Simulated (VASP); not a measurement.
Zr6TaO16 (a cell with a defect), 23 atoms in the cell. The cell holds a defect, 23 atoms: a = 7.358 Å, b = 7.358 Å, c = 7.358 Å, α = 121.05°, β = 121.05°, γ = 88.20°. 

* Program: VASP 6.6.1
* Task: single point
* Functional: PBE
* Potentials or basis: VASP PAW PBE potentials, release 64 (Zr_sv, Ta_pv, O)
* Cutoff: 520 eV
* k mesh: 1 × 1 × 1
* Occupations: fermi-dirac, width 0.01 eV
* Spin: no spin polarisation
* Dipole correction: no
* Charge: -3
* Further INCAR settings: ALGO = Normal; EDIFF = 1e-06; NBANDS = 106; NELECT = 182.0

Potentials or basis: VASP PAW PBE potentials, release 64 (Zr_sv, Ta_pv, O).

Launch:

```sh
$ cat potpaw_PBE.64/Zr_sv/POTCAR potpaw_PBE.64/Ta_pv/POTCAR potpaw_PBE.64/O/POTCAR > POTCAR
$ mpirun -np 1 vasp_gam > vasp.out
```

Hardware: 1 thread of Intel Xeon 8259CL, on a shared host.

How long does it take, and how much memory?

Wall time 2.2 min on 1 thread of Intel Xeon 8259CL, with other jobs on the host, peak memory 0.41 GiB. Counts: scf iterations 17, k points 1.
